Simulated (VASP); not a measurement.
TiH5, 6 atoms in the cell. It takes space group P-6m2 (No. 187, hexagonal). Conventional cell: a = 2.790 Å, b = 2.790 Å, c = 7.617 Å, α = 90.00°, β = 90.00°, γ = 120.00°. Ti (site symmetry -6m2) has 6 H at 1.97 Å within 2.6 Å. H (site symmetry 3m) has 3 Ti at 1.97 Å and 11 H at 2.27 to 2.79 Å within 2.8 Å. Within 1.1 Å of H (site symmetry 3m) lie 1 H at 0.79 Å. H (site symmetry -6m2) has 6 H at 1.66 Å within 2.2 Å. The cell was generated, and may not be a known phase.

| Item | Value |
| --- | --- |
| Program | VASP 6.6.1 |
| Task | single point |
| Functional | PBE |
| Potentials or basis | VASP PAW PBE potentials, release 64 (Ti_sv, H) |
| Cutoff | 520 eV |
| k mesh | 6 × 6 × 2 |
| Occupations | gaussian, width 0.1 eV |
| Spin | no spin polarisation |
| Dipole correction | no |
| Further INCAR settings | ALGO = Normal; EDIFF = 1e-06; NBANDS = 18 |

Potentials or basis: VASP PAW PBE potentials, release 64 (Ti_sv, H).

The run is started by

```sh
$ cat potpaw_PBE.64/Ti_sv/POTCAR potpaw_PBE.64/H/POTCAR > POTCAR
$ mpirun -np 1 vasp_std > vasp.out
```

Hardware: 1 thread of Intel(R) Xeon(R) Platinum 8488C (Sapphire Rapids) (shared host).

Q: Estimate the wall time of this run.

A: Run time: 11 s on 1 thread of Intel(R) Xeon(R) Platinum 8488C (Sapphire Rapids), with other jobs on the host, peak memory 0.18 GiB. Counts: scf iterations 16, k points 14.
